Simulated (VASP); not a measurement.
# La: single point with PBE

The system is La.

```
La
1.0
     0.00000   -3.96428    0.00000
     3.96428    0.00000    0.00000
    -1.98214    1.98214    5.19203
La
1
Cartesian
  1.9821 -1.9821 0.0000
```

| Quantity | Value |
| --- | --- |
| Program | VASP 6.6.1 |
| Task | single point |
| Functional | PBE |
| Potentials or basis | VASP PAW PBE potentials, release 64 (La) |
| Cutoff | 400 eV |
| k mesh | 10 × 10 × 10 |
| Occupations | gaussian, width 0.1 eV |
| Spin | no spin polarisation |
| Dipole correction | no |
| Further INCAR settings | ALGO = Normal; EDIFF = 1e-06; NBANDS = 12 |

```
Pressure               : -4.3 GPa
Band gap on the k mesh : zero (an odd number of electrons rules out a gap without spin polarisation)
```

Stress tensor (GPa, compression positive):
```
-4.51  0.00  0.00
 0.00 -4.51  0.00
 0.00  0.00 -3.85
```

Levels at points of the mesh, in eV from the Fermi level:
```csv
k point,band 1,band 2,band 3,band 4,band 5,band 6,band 7,band 8,band 9,band 10
"(0.00, 0.00, 0.00)",-34.06,-17.79,-17.39,-17.39,-2.38,-0.37,-0.05,0.51,0.55,0.68
"(0.50, 0.00, 0.00)",-34.03,-17.80,-17.76,-17.35,-0.63,-0.12,0.51,0.54,0.57,0.70
"(0.50, 0.50, 0.00)",-34.00,-17.75,-17.75,-17.71,-0.81,0.29,0.56,0.57,0.58,0.71
"(0.00, 0.00, 0.50)",-34.06,-17.80,-17.39,-17.39,-1.69,-0.44,-0.04,0.57,0.61,0.67
```

Wall time 2.2 min on 1 thread of Intel Xeon 8259CL (shared host), peak memory 0.24 GiB.

Caveat: spin-orbit coupling is left out, which moves the levels of the heavy elements.
